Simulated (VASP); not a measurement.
**Lu3HgH4: single point with PBE**

The system is Lu3HgH4.

```
Lu Hg H
1.0
     5.51724    0.00000    0.00000
     0.00000    5.51724    0.00000
     0.00000    0.00000    5.51724
Lu Hg H
3 1 4
Direct
  0.50000 0.00000 0.00000
  0.00000 0.50000 0.00000
  0.00000 0.00000 0.50000
  0.00000 0.00000 0.00000
  0.27474 0.27474 0.27474
  0.27474 0.72526 0.72526
  0.72526 0.72526 0.27474
  0.72526 0.27474 0.72526
```

The cell was generated, and may not be a known phase.

```json
{"Program": "VASP 6.6.1", "Task": "single point", "Functional": "PBE", "Potentials or basis": "VASP PAW PBE potentials, release 64 (Lu, Hg, H)", "Cutoff": "600 eV", "k mesh": "3 × 3 × 3", "Occupations": "gaussian, width 0.2 eV", "Spin": "no spin polarisation", "Dipole correction": "no", "Further INCAR settings": "ALGO = Normal; EDIFF = 1e-06; NBANDS = 56"}
```

The pressure is 0.9 GPa, the largest force is 0.016 eV/Å and the band gap on the k mesh is zero (an odd number of electrons rules out a gap without spin polarisation).

Forces on the atoms (eV/Å):
```
Lu   0.000  0.000  0.000
Lu   0.000  0.000  0.000
Lu   0.000  0.000  0.000
Hg   0.000  0.000  0.000
H    0.009  0.009  0.009
H    0.009 -0.009 -0.009
H   -0.009 -0.009  0.009
H   -0.009  0.009 -0.009
```

Levels at points of the mesh, in eV from the Fermi level:
```csv
k point,band 43,band 44,band 45,band 46,band 47,band 48
"(0.00, 0.00, 0.00)",-3.34,-0.48,-0.48,0.61,0.61,0.61
```

Wall time 70 s on 1 thread of Intel Xeon 8481C (shared host), peak memory 0.35 GiB.

Caveat: the k points lie up to 0.38 Å⁻¹ apart, too coarse for converged energies and pressures of a metal; spin-orbit coupling is left out, which moves the levels of the heavy elements; an odd number of electrons without spin polarisation forces a metal; a magnetic or distorted state may lie lower.
